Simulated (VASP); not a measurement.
Here is a VASP 6.6.1 calculation.

INCAR

```
  PREC = Accurate
  ENCUT = 500
  EDIFF = 1E-6
  ISMEAR = 0
  SIGMA = 0.1
  LREAL = False
  LASPH = True
  NELM = 200
  ALGO = Normal
  ISIF = 2
  LWAVE = False
  LCHARG = False
  GGA = PE
  NBANDS = 40
  GGA_COMPAT = False
  LMAXMIX = 6
```

File KPOINTS:

```
Automatic mesh
0
Gamma
  6 6 6
```

File POSCAR:

```
SmZn3I2
1.0
    2.9075147663      1.6786544330      5.3078484145
   -2.9075147663      1.6786544330      5.3078484145
    0.0000000000     -3.3573088660      5.3078484145
Sm Zn I
1 3 2
Direct
    0.0000000000      0.0000000000      0.0000000000
    0.0000000000      0.5000000000      0.0000000000
    0.5000000000      0.0000000000      0.0000000000
    0.0000000000      0.0000000000      0.5000000000
    0.6297693228      0.6297693228      0.6297693228
    0.3702306772      0.3702306772      0.3702306772
```

Potentials or basis: VASP PAW PBE potentials, release 64 (Sm_3, Zn, I), 4f in core.

Command:

```bash
$ cat potpaw_PBE.64/Sm_3/POTCAR potpaw_PBE.64/Zn/POTCAR potpaw_PBE.64/I/POTCAR > POTCAR
$ mpirun -np 1 vasp_std > vasp.out
```

Question: Predict the band gap on the k mesh.

Answer: Zero (an odd number of electrons rules out a gap without spin polarisation).

Question: Predict the pressure.

Answer: 0.2 GPa.

Stress tensor (GPa, compression positive):
```
0.19 0.00 0.00
0.00 0.19 0.00
0.00 0.00 0.29
```

Caveat: spin-orbit coupling is left out, which moves the levels of the heavy elements; the 4f electrons are frozen in the core, so they carry no moment and show no levels; an odd number of electrons without spin polarisation forces a metal; a magnetic or distorted state may lie lower; the run has no spin polarisation. Spin polarisation is off, so any magnetic state and its effect on volume and gap are missing.

Cost: the PBE single point behind this (6 atoms in its input) needed 3.7 min (wall time) on one MPI rank of Intel Xeon Platinum 8488C (Sapphire Rapids). The host was shared with other jobs, which can slow a run.
